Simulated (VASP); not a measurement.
## SnSe2: single point with PBE

Crystal: SnSe2.

```
CELL_PARAMETERS angstrom
0.00000 3.40686 3.40686
3.40686 0.00000 3.40686
3.40686 3.40686 0.00000
ATOMIC_POSITIONS crystal
Sn 0.00000 0.00000 0.00000
Se 0.25000 0.25000 0.25000
Se 0.75000 0.75000 0.75000
```

- Program: VASP 6.6.1
- Task: single point
- Functional: PBE
- Potentials or basis: VASP PAW PBE potentials, release 64 (Sn_d, Se)
- Cutoff: 520 eV
- k mesh: 4 × 4 × 4
- Occupations: fermi-dirac, width 0.02 eV
- Spin: no spin polarisation
- Dipole correction: no
- Further INCAR settings: ALGO = Normal; EDIFF = 1e-07; NBANDS = 20

- Pressure: 1.7 GPa
- Band gap on the k mesh: zero (bands 13 and 14 overlap by 1.86 eV)

Levels at points of the mesh, in eV from the Fermi level:
```
           k point  band 9  band 10  band 11  band 12  band 13  band 14  band 15  band 16  band 17  band 18
(0.00, 0.00, 0.00)   -2.83    -2.83    -2.83    -1.44    -1.44    -1.44     2.03     2.03     2.03     5.99
(0.50, 0.00, 0.00)   -3.15    -3.15    -2.90    -2.04    -2.04     1.12     4.10     4.10     5.62     6.75
(0.50, 0.50, 0.00)   -4.61    -4.61    -1.19     0.22     0.22     0.72     2.65     5.41     5.41     6.60
```

Wall time 16 s on 1 thread of AMD EPYC 7R13 Processor (Zen 3), with other jobs on the host, peak memory 0.17 GiB.

Caveat: the k points lie up to 0.40 Å⁻¹ apart, too coarse for converged energies and pressures of a metal; the structure was generated, so it needn't be the stable form of SnSe2; spin-orbit coupling is left out, which moves the levels of the heavy elements.
